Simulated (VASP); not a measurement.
# Hf36N (a cell with a defect) in VASP: notebook

Runs on Hf36N (a cell with a defect). Level: PBE. Tasks: single point.

Everything below comes from runs of VASP 6.6.1. Logs are shortened: lines on timing, memory, paths and dates and some standing lists are left out, and cuts for length are marked.

## (1) The cell of the first run

The cell holds a defect, 37 atoms: a = 9.617 Å, b = 9.617 Å, c = 10.122 Å, α = 90.00°, β = 90.00°, γ = 120.00°.

## (2) Single point, PBE

File INCAR:

```
ALGO = Normal
EDIFF = 1E-6
ENCUT = 520
GGA = PE
ISIF = 2
ISMEAR = 1
LASPH = True
LCHARG = False
LREAL = Auto
LUSENCCL = False
LWAVE = False
NBANDS = 206
NELM = 60
PREC = Accurate
SIGMA = 0.1
```

File KPOINTS:

```
k-points
0
Gamma
  2 2 2
```

File POSCAR:

```
Hf36N
1.0
    9.6169400400      0.0000000000      0.0000000000
   -4.8084700200      8.3285143800      0.0000000000
    0.0000000000      0.0000000000     10.1215442000
Hf N
36 1
Direct
    0.1025645939      0.2166621702      0.1211561177
    0.1896178897      0.0918630821      0.3752337514
    0.1024444891      0.2251367908      0.6293691826
    0.2219957209      0.1134532471      0.8730498850
    0.1076998902      0.5574957055      0.1271182514
    0.2211794333      0.4440207258      0.3729723376
    0.1118636164      0.5533655571      0.6228267027
    0.2188181203      0.4463691639      0.8782412865
    0.1141463735      0.8897328697      0.1181227860
    0.2201193045      0.7807375605      0.3753759234
    0.1035857950      0.8822012744      0.6282349683
    0.2205428187      0.7740532952      0.8728659210
    0.4361251736      0.2290557371      0.1224921786
    0.5502028941      0.1150027431      0.3723364662
    0.4491011941      0.2161145335      0.6329582595
    0.5519517821      0.1132377225      0.8829417551
    0.4485390462      0.5626403205      0.1211527585
    0.5733493887      0.4755861393      0.3752119168
    0.4400469239      0.5627051580      0.6293701706
    0.5517645382      0.4432036533      0.8730637169
    0.4412841981      0.8873863528      0.1247618916
    0.5485266512      0.7837191247      0.3762799356
    0.4471496010      0.8942501220      0.6285527064
    0.5588110651      0.7826854470      0.8743650006
    0.7778079917      0.2239264910      0.1247527032
    0.8814652826      0.1166645041      0.3762642266
    0.7709439824      0.2180250783      0.6285543860
    0.8825056911      0.1063752741      0.8743779432
    0.7754869330      0.5510497780      0.1181222921
    0.8844735678      0.4450792579      0.3753859021
    0.7829921997      0.5616133666      0.6282301272
    0.8911569887      0.4446633374      0.8728504095
    0.7746919510      0.8904845044      0.1295150201
    0.8917834123      0.7734270130      0.3682189127
    0.7794396773      0.8857664961      0.6206544057
    0.8857649868      0.7794291639      0.8767941753
    0.3955984986      0.2696190338      0.4493550500
```

Potentials or basis: VASP PAW PBE potentials, release 64 (Hf_pv, N).

Launch:

```bash
$ cat potpaw_PBE.64/Hf_pv/POTCAR potpaw_PBE.64/N/POTCAR > POTCAR
$ mpirun -np 1 vasp_std > vasp.out
```

OUTCAR:

```text
EDIFF = 1E-6
   ENCUT = 520
   GGA = PE
   ISIF = 2
   ISMEAR = 1
   LASPH = True
   LREAL = Auto
   NELM = 60
   PREC = Accurate

 ion  position               nearest neighbor table
   1  0.103  0.217  0.121-  28 3.10   8 3.12   4 3.12   2 3.12  33 3.15  13 3.15  25 3.16  26 3.17
                             6 3.18   9 3.20   5 3.25  17 3.33
   2  0.190  0.092  0.375-  37 2.01  34 2.97  26 3.09  11 3.10   9 3.11   1 3.12  10 3.15   3 3.17
                             6 3.25  13 3.28  14 3.36  15 3.39  18 3.69
   3  0.102  0.225  0.629-  28 3.08   7 3.11   8 3.12   4 3.13  27 3.15  26 3.15   2 3.17   6 3.17
                            35 3.19  19 3.25  11 3.30  15 3.38
   4  0.222  0.113  0.873-  15 3.08  13 3.09   9 3.10   1 3.12   3 3.13  11 3.14  20 3.17  16 3.18
                             8 3.22  36 3.22  28 3.23  12 3.26
   5  0.108  0.557  0.127-   6 3.12  10 3.13  30 3.13   8 3.13  12 3.14  32 3.14  29 3.17   9 3.17
                            25 3.19  21 3.19   1 3.25  17 3.25
   6  0.221  0.444  0.373-   7 3.12   5 3.12  19 3.17   3 3.17   1 3.18  17 3.18  22 3.21  26 3.21
                            30 3.24  10 3.24   2 3.25  18 3.25
   7  0.112  0.553  0.623-  19 3.11   3 3.11   6 3.12  32 3.13  12 3.13   8 3.14  10 3.14  30 3.14
                            11 3.20  31 3.20  23 3.25  27 3.25
   8  0.219  0.446  0.878-   1 3.12  17 3.12  19 3.12   3 3.12   5 3.13   7 3.14  32 3.14  12 3.14
                             4 3.22  20 3.22  28 3.25  24 3.25
   9  0.114  0.890  0.118-  12 3.10  36 3.10   4 3.10   2 3.11  34 3.14  21 3.16  10 3.16   5 3.17
[... 40 lines left out ...]
                            13 3.18  17 3.20   9 3.26  33 3.27
  30  0.884  0.445  0.375-  34 3.12   5 3.13  25 3.14  31 3.14   7 3.14  26 3.14  18 3.15  29 3.16
                            27 3.18  14 3.19  10 3.23   6 3.24
  31  0.783  0.562  0.628-  11 3.08  36 3.10  18 3.10  32 3.11  35 3.14  20 3.14  30 3.14  34 3.17
                             7 3.20  27 3.25  15 3.27  19 3.30
  32  0.891  0.445  0.873-  29 3.10  31 3.11  27 3.11   7 3.13   5 3.14   8 3.14  25 3.14  12 3.17
                            28 3.21  16 3.23  36 3.25  20 3.26
  33  0.775  0.890  0.130-  34 3.10  26 3.13  22 3.13  17 3.15   1 3.15  28 3.15  24 3.15  36 3.16
                            21 3.19  25 3.19   9 3.27  29 3.27
  34  0.892  0.773  0.368-   2 2.97  18 2.97  33 3.10  10 3.12  30 3.12   9 3.14  29 3.14  35 3.17
                            11 3.17  31 3.17  26 3.35  22 3.35
  35  0.779  0.886  0.621-  11 3.14  31 3.14  22 3.14  26 3.14  36 3.14  24 3.16  28 3.16  34 3.17
                             3 3.19  19 3.19  27 3.24  23 3.24
  36  0.886  0.779  0.877-  29 3.10   9 3.10  11 3.10  31 3.10  35 3.14  33 3.16  28 3.16  24 3.16
                            20 3.22   4 3.22  32 3.25  12 3.25
  37  0.396  0.270  0.449-  18 2.01   2 2.01  15 2.06  14 2.69

  LATTYP: Found a hexagonal cell.
 ALAT       =     9.6169400400
 C/A-ratio  =     1.0524703448

  Lattice vectors:

 A1 = (   9.6169400400,   0.0000000000,   0.0000000000)
 A2 = (  -4.8084700200,   8.3285143800,   0.0000000000)
 A3 = (   0.0000000000,   0.0000000000,  10.1215442000)

Analysis of symmetry for initial positions (statically):
=====================================================================
 Subroutine PRICEL returns:
 Original cell was already a primitive cell.

 Routine SETGRP: Setting up the symmetry group for a
 hexagonal supercell.

 Subroutine GETGRP returns: Found  1 space group operations
 (whereof  1 operations were pure point group operations)
 out of a pool of 24 trial point group operations.

The static configuration has the point symmetry C_1 .

Analysis of symmetry for dynamics (positions and initial velocities):
=====================================================================
 Subroutine PRICEL returns:
 Original cell was already a primitive cell.

 Routine SETGRP: Setting up the symmetry group for a
 hexagonal supercell.

 Subroutine GETGRP returns: Found  1 space group operations
 (whereof  1 operations were pure point group operations)
 out of a pool of 24 trial point group operations.

The dynamic configuration has the point symmetry C_1 .

 Subroutine INISYM returns: Found  1 space group operations
 (whereof  1 operations are pure point group operations),
 and found     1 'primitive' translations

----------------------------------------------------------------------------------------

                                     Primitive cell

  volume of cell :     810.6833

  direct lattice vectors                    reciprocal lattice vectors
     9.616940040  0.000000000  0.000000000     0.103983179  0.060034717 -0.000000000
    -4.808470020  8.328514380  0.000000000     0.000000000  0.120069433  0.000000000
     0.000000000  0.000000000 10.121544200     0.000000000 -0.000000000  0.098799154

  length of vectors
     9.616940040  9.616940039 10.121544200     0.120069433  0.120069433  0.098799154

  position of ions in fractional coordinates (direct lattice)
     0.102564594  0.216662170  0.121156118
     0.189617890  0.091863082  0.375233751
     0.102444489  0.225136791  0.629369183
     0.221995721  0.113453247  0.873049885
     0.107699890  0.557495706  0.127118251
     0.221179433  0.444020726  0.372972338
[... 29 lines left out ...]
     0.885764987  0.779429164  0.876794175
     0.395598499  0.269619034  0.449355050

  ion indices of the primitive-cell ions
   primitive index   ion index
                 1           1
                 2           2
                 3           3
                 4           4
                 5           5
                 6           6
[... 29 lines left out ...]
                36          36
                37          37

----------------------------------------------------------------------------------------

 KPOINTS: k-points

Automatic generation of k-mesh.
 Grid dimensions read from file:
 generate k-points for:    2    2    2

 Generating k-lattice:

  Cartesian coordinates                     Fractional coordinates (reciprocal lattice)
     0.051991590  0.030017358 -0.000000000     0.500000000  0.000000000  0.000000000
     0.000000000  0.060034717  0.000000000     0.000000000  0.500000000  0.000000000
     0.000000000 -0.000000000  0.049399577     0.000000000  0.000000000  0.500000000

  Length of vectors
     0.060034717  0.060034717  0.049399577

  Shift w.r.t. Gamma in fractional coordinates (k-lattice)
     0.000000000  0.000000000  0.000000000

 Subroutine IBZKPT returns following result:
 ===========================================

 Found      8 irreducible k-points:

 Following reciprocal coordinates:
            Coordinates               Weight
  0.000000  0.000000  0.000000      1.000000
  0.500000  0.000000  0.000000      1.000000
  0.000000  0.500000  0.000000      1.000000
  0.500000  0.500000  0.000000      1.000000
  0.000000  0.000000  0.500000      1.000000
  0.500000  0.000000  0.500000      1.000000
  0.000000  0.500000  0.500000      1.000000
  0.500000  0.500000  0.500000      1.000000
   k-points           NKPTS =      8   k-points in BZ     NKDIM =      8   number of bands    NBANDS=    206
   number of dos      NEDOS =    301   number of ions     NIONS =     37
   total plane-waves  NPLWV = 414720
   dimension x,y,z NGX =    72 NGY =   72 NGZ =   80
   dimension x,y,z NGXF=   144 NGYF=  144 NGZF=  160
   ions per type =              36   1
   NGX,Y,Z   is equivalent  to a cutoff of  12.45, 12.45, 13.14 a.u.
   NGXF,Y,Z  is equivalent  to a cutoff of  24.89, 24.89, 26.28 a.u.
 SYSTEM =  unknown system
   PREC   = accura    normal or accurate (medium, high low for compatibility)
   ISTART =      0    job   : 0-new  1-cont  2-samecut
   ICHARG =      2    charge: 1-file 2-atom 10-const
   ISPIN  =      1    spin polarized calculation?
   LNONCOLLINEAR =      F non collinear calculations
   LSORBIT =      F    spin-orbit coupling
   LASPH  =      T    aspherical Exc in radial PAW
   ENCUT  =  520.0 eV  38.22 Ry    6.18 a.u.  17.88 17.88 18.82*2*pi/ulx,y,z
   NELM   =     60;   NELMIN=  2; NELMDL= -5     # of ELM steps
   EDIFF  = 0.1E-05   stopping-criterion for ELM
   LREAL  =      T    real-space projection
   EDIFFG = 0.1E-04   stopping-criterion for IOM
   NSW    =      0    number of steps for IOM
   IBRION =     -1    ionic relax: 0-MD 1-quasi-New 2-CG
   NFREE  =      0    steps in history (QN), initial steepest desc. (CG)
   ISIF   =      2    stress and relaxation
   ISYM   =      2    0-nonsym 1-usesym 2-fastsym
   POTIM  = 0.5000    time-step for ionic-motion
   TEBEG  =    0.0;   TEEND  =   0.0 temperature during run
   PSTRESS=    0.0 pullay stress
   NELECT =     365.0000    total number of electrons
   NUPDOWN=      -1.0000    fix difference up-down
   EMIN   =  10.00;   EMAX   =-10.00  energy-range for DOS
   EFERMI =   0.00;   METHOD = LEGACY
   ISMEAR =     1;   SIGMA  =   0.10  broadening in eV -4-tet -1-fermi 0-gaus
   EFERMI_NEDOS =   21; number of points for ismear=-14 and -15
   IALGO  =     38    algorithm
   IMIX   =      4    mixing-type and parameters
     AMIX     =   0.40;   BMIX     =  1.00
     AMIX_MAG =   1.60;   BMIX_MAG =  1.00
  volume/ion in A,a.u.               =      21.91       147.86
  Fermi-wavevector in a.u.,A,eV,Ry     =   1.254745  2.371124 21.420799  1.574384
  Thomas-Fermi vector in A             =   2.388535
   LORBIT       =      0    0 simple, 1 ext, 2 COOP (PROOUT), +10 PAW based schemes
   GGA     = PE    functional components
   LHFCALC =     F    Hartree Fock is set to
   AEXX    =    0.0000 exact exchange contribution
   IVDW    =     0    specifies the selected vdW correction
   LEPSILON=     F    determine dielectric tensor
   LRPA    =     F    only Hartree local field effects (RPA)
 non-spin polarized calculation
 Methfessel and Paxton  Order N= 1 SIGMA  =   0.10
  energy-cutoff  :      520.00
  volume of cell :      810.68
 maximum number of plane-waves:     21890
 NGX is ok and might be reduce to    72

 number of electron     365.0000002 magnetization

 Free energy of the ion-electron system (eV)
  ---------------------------------------------------
  ext. energy  EPLUGINS =         0.00000000
  ---------------------------------------------------
  free energy    TOTEN  =      -366.59368035 eV

  energy without entropy =     -366.59052577  energy(sigma->0) =     -366.59262882

 E-fermi :   4.9577     XC(G=0): -11.2936

 val. band max:        4.9524907124   @ k =   0.5000   0.0000   0.0000
 cond. band min:       4.9600428763   @ k =   0.5000   0.5000   0.0000
 fundamental gap:      0.0075521639
 Fermi energy:         4.9577043592

 k-point     1 :       0.0000    0.0000    0.0000
  band No.  band energies     occupation
      1     -26.1260      2.00000
      2     -26.0117      2.00000
      3     -25.9676      2.00000
      4     -25.9542      2.00000
      5     -25.9481      2.00000
      6     -25.9407      2.00000
[... 1565 lines left out ...]
    193       5.4184     -0.00000
    194       5.4362     -0.00000
 [bands above 194 left out]

------------------------ aborting loop because EDIFF is reached ----------------------------------------

  FORCE on cell =-STRESS in cart. coord.  units (eV):
  Direction    XX          YY          ZZ          XY          YZ          ZX
  --------------------------------------------------------------------------------------
  -------------------------------------------------------------------------------------
  Total        3.1233964      5.1023442      8.8435165      1.7184320     -0.3061619      0.5315505
  in kB        6.1728606     10.0839135     17.4777028      3.3961879     -0.6050768      1.0505189
  external PRESSURE =      11.2448256 kB  Pullay stress =       0.0000000 kB

 VOLUME and BASIS-vectors are now :
 -----------------------------------------------------------------------------
  energy-cutoff  :      520.00
  volume of cell :      810.68
      direct lattice vectors                 reciprocal lattice vectors
     9.616940040  0.000000000  0.000000000     0.103983179  0.060034717 -0.000000000
    -4.808470020  8.328514380  0.000000000     0.000000000  0.120069433  0.000000000
     0.000000000  0.000000000 10.121544200     0.000000000 -0.000000000  0.098799154

 POSITION                                       TOTAL-FORCE (eV/Angst)
 -----------------------------------------------------------------------------------
     -0.05546      1.80447      1.22629         0.002618      0.001063     -0.000468
      1.38182      0.76508      3.79795         0.015025      0.026647      0.007345
     -0.09736      1.87505      6.37019        -0.006561     -0.010223      0.004133
      1.58938      0.94490      8.83661        -0.008924     -0.006110      0.005033
     -1.64496      4.64311      1.28663         0.002454     -0.001541      0.002089
     -0.00799      3.69803      3.77506         0.001123     -0.000209     -0.002959
[... 29 lines left out ...]
      4.77049      6.49149      8.87451         0.004758     -0.002528     -0.008640
      2.50799      2.24553      4.54817         0.019566     -0.011085     -0.013862
 -----------------------------------------------------------------------------------
    total drift:                               -0.006045      0.003317     -0.005212

  FREE ENERGIE OF THE ION-ELECTRON SYSTEM (eV)
  ---------------------------------------------------
  free  energy   TOTEN  =      -366.5936803509 eV

  energy  without entropy=     -366.5905257664  energy(sigma->0) =     -366.59262882
```

Wall time 7.3 min (1 × NVIDIA H100 80GB with 1 thread of AMD EPYC 7R13 (Zen 3), shared host); peak memory 2.1 GiB.

What came out:

| Property | Result |
| --- | --- |
| Free energy | -366.5937 eV |
| Pressure | 1.1 GPa |
| Largest force | 0.032 eV/Å |
| Band gap on the k mesh | zero (an odd number of electrons rules out a gap without spin polarisation) |

Forces in eV/Å, atoms in the order of the input:
```
Hf   0.003  0.001  0.000
Hf   0.015  0.027  0.007
Hf  -0.007 -0.010  0.004
Hf  -0.009 -0.006  0.005
Hf   0.002 -0.002  0.002
Hf   0.001  0.000 -0.003
Hf  -0.004  0.002  0.005
Hf   0.001 -0.001 -0.002
Hf   0.001 -0.003  0.004
Hf  -0.007 -0.002 -0.007
Hf  -0.001 -0.002  0.000
Hf  -0.003  0.001  0.002
Hf   0.004 -0.003 -0.025
Hf  -0.014  0.008  0.022
Hf  -0.016  0.009 -0.020
Hf   0.005 -0.004 -0.001
Hf   0.000 -0.003 -0.001
Hf  -0.016 -0.026  0.008
Hf   0.006  0.011  0.004
Hf   0.000  0.010  0.005
Hf   0.000  0.006  0.004
Hf   0.006 -0.002 -0.001
Hf   0.007  0.000  0.004
Hf  -0.004  0.002  0.002
Hf  -0.005 -0.004  0.004
Hf   0.006 -0.004 -0.001
Hf   0.003 -0.005  0.004
Hf  -0.002  0.004  0.003
Hf   0.003  0.003  0.004
Hf  -0.002  0.007 -0.007
Hf   0.002  0.002  0.001
Hf  -0.002  0.001  0.002
Hf   0.008 -0.004 -0.009
Hf  -0.003  0.000  0.002
Hf  -0.005  0.003  0.003
Hf   0.005 -0.003 -0.009
N    0.020 -0.011 -0.014
```

Caveat: the k points lie up to 0.38 Å⁻¹ apart, too coarse for converged energies and pressures of a metal; spin-orbit coupling is left out, which moves the levels of the heavy elements.

(Continued in part 2 of 2.)
